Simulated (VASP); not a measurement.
# GaSe in VASP: a series of runs

GaSe is run at these levels: PBEsol; tasks: single point.

Program: VASP 6.6.1. These are calculated values, not measurements. Logs are shortened: lines on timing, memory, paths and dates and some standing lists are left out, and cuts for length are marked.

## (1) The cell of the first run

The cell holds a slab with vacuum, 16 atoms: a = 3.747 Å, b = 8.450 Å, c = 26.324 Å, α = 90.00°, β = 90.00°, γ = 90.00°.

## (2) Single point, PBEsol

INCAR

```
SYSTEM = GaSe
  ALGO = Normal
  DIPOL = 0.5 0.5 0.510
  EDIFF = 1E-6
  ENCUT = 400
  GGA = PS
  GGA_COMPAT = .FALSE.
  IDIPOL = 3
  ISIF = 2
  ISMEAR = 0
  LASPH = .TRUE.
  LCHARG = .TRUE.
  LDIPOL = .TRUE.
  LELF = .TRUE.
  LREAL = .FALSE.
  LVACPOTAV = .TRUE.
  LVHAR = .TRUE.
  LWAVE = .FALSE.
  NBANDS = 90
  NELM = 120
  NELMDL = -8
  PREC = Accurate
  SIGMA = 0.05
```

KPOINTS

```
k-points
0
G
  7 3 1
  0 0 0
```

POSCAR

```
GaSe
1.0
    3.7469052481      0.0000000000      0.0000000000
    0.0000000000      8.4500587540      0.0000000000
    0.0000000000      0.0000000000     26.3244041685
Se Ga
8 8
Direct
    0.5000000000      0.2408680000      0.2849067334
    0.0000000000      0.5961834158      0.3576176157
    0.0000000000      0.1425583911      0.4040652837
    0.5000000000      0.4978738068      0.4767761660
    0.5000000000      0.0442487821      0.5232238340
    0.0000000000      0.3995641979      0.5959347163
    0.0000000000      0.9459391732      0.6423823843
    0.5000000000      0.3012545889      0.7150932666
    0.5000000000      0.7630528955      0.3292979881
    0.5000000000      0.0412960431      0.3529516068
    0.0000000000      0.6647432865      0.4484565384
    0.0000000000      0.9429864342      0.4721101571
    0.5000000000      0.5664336776      0.5676150887
    0.5000000000      0.8446768252      0.5912687075
    0.0000000000      0.4681240686      0.6867736390
    0.0000000000      0.7463672163      0.7104272578
```

Potentials or basis: VASP PAW PBE potentials, release 64 (Se, Ga_d).

Command:

```console
cat potpaw_PBE.64/Se/POTCAR potpaw_PBE.64/Ga_d/POTCAR > POTCAR
mpirun -np 1 vasp_std > vasp.out
```

OUTCAR:

```text
SYSTEM = GaSe
   EDIFF = 1E-6
   ENCUT = 400
   GGA = PS
   ISIF = 2
   ISMEAR = 0
   LASPH = .TRUE.
   LREAL = .FALSE.
   NELM = 120
   NELMDL = -8
   PREC = Accurate

 ion  position               nearest neighbor table
   1  0.500  0.241  0.285-  10 2.46
   2  0.000  0.596  0.358-  11 2.46   9 2.46   9 2.46
   3  0.000  0.143  0.404-  12 2.46  10 2.46  10 2.46
   4  0.500  0.498  0.477-  13 2.46  11 2.46  11 2.46
   5  0.500  0.044  0.523-  12 2.46  12 2.46  14 2.46
   6  0.000  0.400  0.596-  15 2.46  13 2.46  13 2.46
   7  0.000  0.946  0.642-  14 2.46  14 2.46  16 2.46
   8  0.500  0.301  0.715-  15 2.46  15 2.46
   9  0.500  0.763  0.329-  10 2.43   2 2.46   2 2.46
  10  0.500  0.041  0.353-   9 2.43   1 2.46   3 2.46   3 2.46
  11  0.000  0.665  0.448-  12 2.43   2 2.46   4 2.46   4 2.46
  12  0.000  0.943  0.472-  11 2.43   3 2.46   5 2.46   5 2.46
  13  0.500  0.566  0.568-  14 2.43   4 2.46   6 2.46   6 2.46
  14  0.500  0.845  0.591-  13 2.43   7 2.46   7 2.46   5 2.46
  15  0.000  0.468  0.687-  16 2.43   6 2.46   8 2.46   8 2.46
  16  0.000  0.746  0.710-  15 2.43   7 2.46

  LATTYP: Found a simple orthorhombic cell.
 ALAT       =     3.7469052481
 B/A-ratio  =     2.2552101520
 C/A-ratio  =     7.0256391410

  Lattice vectors:

 A1 = (   3.7469052481,   0.0000000000,   0.0000000000)
 A2 = (   0.0000000000,   8.4500587540,   0.0000000000)
 A3 = (   0.0000000000,   0.0000000000,  26.3244041685)

Analysis of symmetry for initial positions (statically):
=====================================================================
 Subroutine PRICEL returns:
 Original cell was already a primitive cell.

 Routine SETGRP: Setting up the symmetry group for a
 simple orthorhombic supercell.

 Subroutine GETGRP returns: Found  2 space group operations
 (whereof  2 operations were pure point group operations)
 out of a pool of  8 trial point group operations.

The static configuration has the point symmetry C_1h.

Analysis of symmetry for dynamics (positions and initial velocities):
=====================================================================
 Subroutine PRICEL returns:
 Original cell was already a primitive cell.

 Routine SETGRP: Setting up the symmetry group for a
 simple orthorhombic supercell.

 Subroutine GETGRP returns: Found  2 space group operations
 (whereof  2 operations were pure point group operations)
 out of a pool of  8 trial point group operations.

The dynamic configuration has the point symmetry C_1h.

 Subroutine INISYM returns: Found  2 space group operations
 (whereof  2 operations are pure point group operations),
 and found     1 'primitive' translations

----------------------------------------------------------------------------------------

                                     Primitive cell

  volume of cell :     833.4720

  direct lattice vectors                    reciprocal lattice vectors
     3.746905248  0.000000000  0.000000000     0.266886920  0.000000000  0.000000000
     0.000000000  8.450058754  0.000000000     0.000000000  0.118342372  0.000000000
     0.000000000  0.000000000 26.324404168     0.000000000  0.000000000  0.037987564

  length of vectors
     3.746905248  8.450058754 26.324404168     0.266886920  0.118342372  0.037987564

  position of ions in fractional coordinates (direct lattice)
     0.500000000  0.240868000  0.284906733
     0.000000000  0.596183416  0.357617616
     0.000000000  0.142558391  0.404065284
     0.500000000  0.497873807  0.476776166
     0.500000000  0.044248782  0.523223834
     0.000000000  0.399564198  0.595934716
[... 8 lines left out ...]
     0.000000000  0.468124069  0.686773639
     0.000000000  0.746367216  0.710427258

  ion indices of the primitive-cell ions
   primitive index   ion index
                 1           1
                 2           2
                 3           3
                 4           4
                 5           5
                 6           6
[... 8 lines left out ...]
                15          15
                16          16

----------------------------------------------------------------------------------------

 KPOINTS: k-points

Automatic generation of k-mesh.
 Grid dimensions read from file:
 generate k-points for:    7    3    1

 Generating k-lattice:

  Cartesian coordinates                     Fractional coordinates (reciprocal lattice)
     0.038126703  0.000000000  0.000000000     0.142857143  0.000000000  0.000000000
     0.000000000  0.039447457  0.000000000     0.000000000  0.333333333  0.000000000
     0.000000000  0.000000000  0.037987564     0.000000000  0.000000000  1.000000000

  Length of vectors
     0.038126703  0.039447457  0.037987564

  Shift w.r.t. Gamma in fractional coordinates (k-lattice)
     0.000000000  0.000000000  0.000000000

 Subroutine IBZKPT returns following result:
 ===========================================

 Found      8 irreducible k-points:

 Following reciprocal coordinates:
            Coordinates               Weight
  0.000000  0.000000  0.000000      1.000000
  0.142857  0.000000  0.000000      2.000000
  0.285714  0.000000  0.000000      2.000000
  0.428571  0.000000  0.000000      2.000000
  0.000000  0.333333  0.000000      2.000000
  0.142857  0.333333  0.000000      4.000000
  0.285714  0.333333  0.000000      4.000000
  0.428571  0.333333  0.000000      4.000000
   k-points           NKPTS =      8   k-points in BZ     NKDIM =      8   number of bands    NBANDS=     90
   number of dos      NEDOS =    301   number of ions     NIONS =     16
   total plane-waves  NPLWV = 241920
   dimension x,y,z NGX =    24 NGY =   56 NGZ =  180
   dimension x,y,z NGXF=    48 NGYF=  112 NGZF=  360
   ions per type =               8   8
   NGX,Y,Z   is equivalent  to a cutoff of  10.65, 11.02, 11.37 a.u.
   NGXF,Y,Z  is equivalent  to a cutoff of  21.30, 22.03, 22.74 a.u.
 SYSTEM =  GaSe
   PREC   = accura    normal or accurate (medium, high low for compatibility)
   ISTART =      0    job   : 0-new  1-cont  2-samecut
   ICHARG =      2    charge: 1-file 2-atom 10-const
   ISPIN  =      1    spin polarized calculation?
   LNONCOLLINEAR =      F non collinear calculations
   LSORBIT =      F    spin-orbit coupling
   LASPH  =      T    aspherical Exc in radial PAW
   ENCUT  =  400.0 eV  29.40 Ry    5.42 a.u.   6.11 13.78 42.93*2*pi/ulx,y,z
   NELM   =    120;   NELMIN=  2; NELMDL= -8     # of ELM steps
   EDIFF  = 0.1E-05   stopping-criterion for ELM
   LREAL  =      F    real-space projection
   EDIFFG = 0.1E-04   stopping-criterion for IOM
   NSW    =      0    number of steps for IOM
   IBRION =     -1    ionic relax: 0-MD 1-quasi-New 2-CG
   NFREE  =      0    steps in history (QN), initial steepest desc. (CG)
   ISIF   =      2    stress and relaxation
   ISYM   =      2    0-nonsym 1-usesym 2-fastsym
   POTIM  = 0.5000    time-step for ionic-motion
   TEBEG  =    0.0;   TEEND  =   0.0 temperature during run
   PSTRESS=    0.0 pullay stress
   NELECT =     152.0000    total number of electrons
   NUPDOWN=      -1.0000    fix difference up-down
   EMIN   =  10.00;   EMAX   =-10.00  energy-range for DOS
   EFERMI =   0.00;   METHOD = LEGACY
   ISMEAR =     0;   SIGMA  =   0.05  broadening in eV -4-tet -1-fermi 0-gaus
   EFERMI_NEDOS =   21; number of points for ismear=-14 and -15
   IALGO  =     38    algorithm
   IMIX   =      4    mixing-type and parameters
     AMIX     =   0.40;   BMIX     =  1.00
     AMIX_MAG =   1.60;   BMIX_MAG =  1.00
  volume/ion in A,a.u.               =      52.09       351.53
  Fermi-wavevector in a.u.,A,eV,Ry     =   0.928380  1.754383 11.726713  0.861889
  Thomas-Fermi vector in A             =   2.054550
   LORBIT       =      0    0 simple, 1 ext, 2 COOP (PROOUT), +10 PAW based schemes
   GGA     = PS    functional components
   LHFCALC =     F    Hartree Fock is set to
   AEXX    =    0.0000 exact exchange contribution
   IVDW    =     0    specifies the selected vdW correction
   LEPSILON=     F    determine dielectric tensor
   LRPA    =     F    only Hartree local field effects (RPA)
 non-spin polarized calculation
 Gauss-broadening in eV      SIGMA  =   0.05
  energy-cutoff  :      400.00
  volume of cell :      833.47
 maximum number of plane-waves:     15192
   NGX = 13   NGY = 27   NGZ = 85

 dipolmoment           0.000000      0.000000      0.341245 electrons x Angstroem

 number of electron     152.0000227 magnetization

 dipolmoment           0.000000      0.000000     -0.044300 electrons x Angstroem

 Free energy of the ion-electron system (eV)
  ---------------------------------------------------
  ext. energy  EPLUGINS =         0.00000000
  ---------------------------------------------------
  free energy    TOTEN  =       -61.11513469 eV

  energy without entropy =      -61.09471939  energy(sigma->0) =      -61.10492704

 E-fermi :  -1.1588     XC(G=0):  -5.0187

 val. band max:       -1.1908158677   @ k =   0.4286   0.3333   0.0000
 cond. band min:      -1.1550432803   @ k =   0.0000   0.0000   0.0000
 fundamental gap:      0.0357725874
 Fermi energy:        -1.1587649245

 k-point     1 :       0.0000    0.0000    0.0000
  band No.  band energies     occupation
      1     -16.8136      2.00000
      2     -16.7199      2.00000
      3     -16.6643      2.00000
      4     -16.5999      2.00000
      5     -16.5921      2.00000
      6     -16.5331      2.00000
[... 80 lines left out ...]
     87       2.3466      0.00000
     88       2.5881      0.00000

 k-point     2 :       0.1429    0.0000    0.0000
  band No.  band energies     occupation
      1     -16.8102      2.00000
      2     -16.7193      2.00000
      3     -16.6724      2.00000
      4     -16.6220      2.00000
      5     -16.5864      2.00000
      6     -16.5316      2.00000
[... 80 lines left out ...]
     87       2.3367      0.00000
     88       2.4089      0.00000

 k-point     3 :       0.2857    0.0000    0.0000
  band No.  band energies     occupation
      1     -16.8083      2.00000
      2     -16.7179      2.00000
      3     -16.6923      2.00000
      4     -16.6481      2.00000
      5     -16.5755      2.00000
      6     -16.5467      2.00000
[... 80 lines left out ...]
     87       2.5326      0.00000
     88       2.6940      0.00000

 k-point     4 :       0.4286    0.0000    0.0000
  band No.  band energies     occupation
      1     -16.8141      2.00000
      2     -16.7167      2.00000
      3     -16.7037      2.00000
      4     -16.6601      2.00000
      5     -16.5675      2.00000
      6     -16.5661      2.00000
[... 80 lines left out ...]
     87       2.3108      0.00000
     88       2.3980      0.00000

 k-point     5 :       0.0000    0.3333    0.0000
  band No.  band energies     occupation
      1     -16.8136      2.00000
      2     -16.7199      2.00000
      3     -16.6643      2.00000
      4     -16.5999      2.00000
      5     -16.5921      2.00000
      6     -16.5331      2.00000
[... 80 lines left out ...]
     87       2.4601      0.00000
     88       2.7077      0.00000

 k-point     6 :       0.1429    0.3333    0.0000
  band No.  band energies     occupation
      1     -16.8101      2.00000
      2     -16.7193      2.00000
      3     -16.6724      2.00000
      4     -16.6219      2.00000
      5     -16.5864      2.00000
      6     -16.5313      2.00000
[... 80 lines left out ...]
     87       2.4319      0.00000
     88       2.4467      0.00000

 k-point     7 :       0.2857    0.3333    0.0000
  band No.  band energies     occupation
      1     -16.8081      2.00000
      2     -16.7179      2.00000
      3     -16.6923      2.00000
      4     -16.6480      2.00000
      5     -16.5755      2.00000
      6     -16.5457      2.00000
[... 80 lines left out ...]
     87       2.4970      0.00000
     88       2.5924      0.00000

 k-point     8 :       0.4286    0.3333    0.0000
  band No.  band energies     occupation
      1     -16.8138      2.00000
      2     -16.7167      2.00000
      3     -16.7037      2.00000
      4     -16.6599      2.00000
      5     -16.5665      2.00000
      6     -16.5656      2.00000
[... 80 lines left out ...]
     87       2.2790      0.00000
     88       2.3856      0.00000
 [bands above 88 left out]

------------------------ aborting loop because EDIFF is reached ----------------------------------------

  FORCE on cell =-STRESS in cart. coord.  units (eV):
  Direction    XX          YY          ZZ          XY          YZ          ZX
  --------------------------------------------------------------------------------------
  -------------------------------------------------------------------------------------
  Total       -5.4481020     -2.4651381     -0.6210689      0.0000000      1.1668104      0.0000000
  in kB      -10.4728486     -4.7387177     -1.1938763      0.0000000      2.2429516      0.0000000
  external PRESSURE =      -5.4684809 kB  Pullay stress =       0.0000000 kB

 VOLUME and BASIS-vectors are now :
 -----------------------------------------------------------------------------
  energy-cutoff  :      400.00
  volume of cell :      833.47
      direct lattice vectors                 reciprocal lattice vectors
     3.746905248  0.000000000  0.000000000     0.266886920  0.000000000  0.000000000
     0.000000000  8.450058754  0.000000000     0.000000000  0.118342372  0.000000000
     0.000000000  0.000000000 26.324404168     0.000000000  0.000000000  0.037987564

 POSITION                                       TOTAL-FORCE (eV/Angst)
 -----------------------------------------------------------------------------------
      1.87345      2.03535      7.50000         0.000000     -0.645231      0.610339
      0.00000      5.03778      9.41407         0.000000     -0.393492     -0.724205
      0.00000      1.20463     10.63678         0.000000     -0.593233      0.083230
      1.87345      4.20706     12.55085         0.000000     -0.041202     -0.264327
      1.87345      0.37390     13.77356         0.000000      0.003111      0.070465
      0.00000      3.37634     15.68763         0.000000      0.465549     -0.166313
[... 8 lines left out ...]
      0.00000      3.95568     18.07891         0.000000     -2.114427      0.562503
      0.00000      6.30685     18.70157         0.000000      0.510200     -0.151767
 -----------------------------------------------------------------------------------
    total drift:                                0.000000     -0.004230     -0.000484

  FREE ENERGIE OF THE ION-ELECTRON SYSTEM (eV)
  ---------------------------------------------------
  free  energy   TOTEN  =       -61.1151346946 eV

  energy  without entropy=      -61.0947193920  energy(sigma->0) =      -61.10492704

 vacuum level on the upper side and lower side of the slab         3.862         4.115
```

Wall time 30 min (1 thread of Oxide Virtual Turin-like, shared host); peak memory 0.66 GiB.

What came out:

| Item | Value |
| --- | --- |
| Free energy | -61.1151 eV |
| Largest force | 2.188 eV/Å |
| Band gap on the k mesh | zero (bands 76 and 77 overlap by 0.13 eV) |

Forces on the atoms (eV/Å):
```
Se   0.000 -0.645  0.610
Se   0.000 -0.393 -0.724
Se   0.000 -0.593  0.083
Se   0.000 -0.041 -0.264
Se   0.000  0.003  0.070
Se   0.000  0.466 -0.166
Se   0.000  0.149  0.137
Se   0.000  1.117 -0.262
Ga   0.000 -0.217  0.934
Ga   0.000  1.626 -1.204
Ga   0.000  0.159  0.323
Ga   0.000  0.147  0.002
Ga   0.000 -0.142  0.069
Ga   0.000 -0.030 -0.019
Ga   0.000 -2.114  0.563
Ga   0.000  0.510 -0.152
```

Levels at points of the mesh, in eV from the Fermi level:
| k point | band 73 | band 74 | band 75 | band 76 | band 77 | band 78 |
| --- | --- | --- | --- | --- | --- | --- |
| (0.00, 0.00, 0.00) | -0.82 | -0.65 | -0.56 | 0.00 | 0.50 | 0.61 |

Caveat: the PAW data sets were made with another functional, which shifts forces and pressure a little.

## (3) Single point, PBEsol

INCAR

```
SYSTEM = GaSe
  PREC = Accurate
  ENCUT = 400
  EDIFF = 1E-6
  ISMEAR = 0
  SIGMA = 0.05
  LREAL = .FALSE.
  LASPH = .TRUE.
  NELM = 120
  ALGO = Normal
  ISIF = 2
  LWAVE = .FALSE.
  LCHARG = .TRUE.
  LDIPOL = .TRUE.
  IDIPOL = 3
  DIPOL = 0.5 0.5 0.510
  GGA = PS
  LELF = .TRUE.
  LVHAR = .TRUE.
  LVACPOTAV = .TRUE.
  NBANDS = 90
  GGA_COMPAT = .FALSE.
  NELMDL = -8
```

KPOINTS

```
regular mesh
0
G
  7 3 1
  0 0 0
```

POSCAR

```
GaSe
1.0
    3.7469052481      0.0000000000      0.0000000000
    0.0000000000      8.4500587540      0.0000000000
    0.0000000000      0.0000000000     26.3244041685
Se Ga
8 8
Direct
    0.5000000000     -0.0115920962      0.2803098045
    0.0000000000      0.6052135332      0.3557563740
    0.0000000000      0.2028479084      0.4071156611
    0.5000000000      0.5339591453      0.4771317335
    0.5000000000      0.0731688942      0.5221143377
    0.0000000000      0.4205147440      0.5929736786
    0.0000000000      0.9693181207      0.6442328014
    0.5000000000      0.2946430932      0.7244351153
    0.5000000000      0.7869459579      0.3460691215
    0.5000000000      0.0610743785      0.3694778109
    0.0000000000      0.6984754928      0.4451918148
    0.0000000000      0.9784847869      0.4679503502
    0.5000000000      0.5944224811      0.5682715502
    0.5000000000      0.8764104883      0.5896604561
    0.0000000000      0.4134200933      0.6869713135
    0.0000000000      0.7088637815      0.6812390603
```

Potentials or basis: VASP PAW PBE potentials, release 64 (Se, Ga_d).

Command:

```console
cat potpaw_PBE.64/Se/POTCAR potpaw_PBE.64/Ga_d/POTCAR > POTCAR
mpirun -np 1 vasp_std > vasp.out
```

It took 33 min on 1 thread of Oxide Virtual Turin-like, shared host; peak memory 0.66 GiB.

It converged, with:

* Free energy: -62.7964 eV
* Largest force: 0.026 eV/Å
* Band gap on the k mesh: zero (bands 76 and 77 overlap by 0.21 eV)

Forces in eV/Å, atoms in the order of the input:
```
Se   0.000 -0.002 -0.017
Se   0.000 -0.020 -0.009
Se   0.000  0.022 -0.004
Se   0.000 -0.018 -0.003
Se   0.000  0.022  0.000
Se   0.000 -0.013 -0.003
Se   0.000  0.026  0.002
Se   0.000 -0.008  0.005
Ga   0.000  0.005  0.004
Ga   0.000 -0.004 -0.001
Ga   0.000  0.023  0.006
Ga   0.000 -0.026  0.001
Ga   0.000  0.020  0.009
Ga   0.000 -0.020 -0.002
Ga   0.000  0.010  0.004
Ga   0.000 -0.017  0.007
```

Levels at points of the mesh, in eV from the Fermi level:
| k point | band 73 | band 74 | band 75 | band 76 | band 77 | band 78 | band 79 | band 80 |
| --- | --- | --- | --- | --- | --- | --- | --- | --- |
| (0.00, 0.00, 0.00) | -1.52 | -1.24 | -0.14 | 0.11 | 0.85 | 1.09 | 1.44 | 1.61 |

Caveat: the PAW data sets were made with another functional, which shifts forces and pressure a little.

The gap in the log of VASP goes by the Fermi energy; the results here count the filled bands.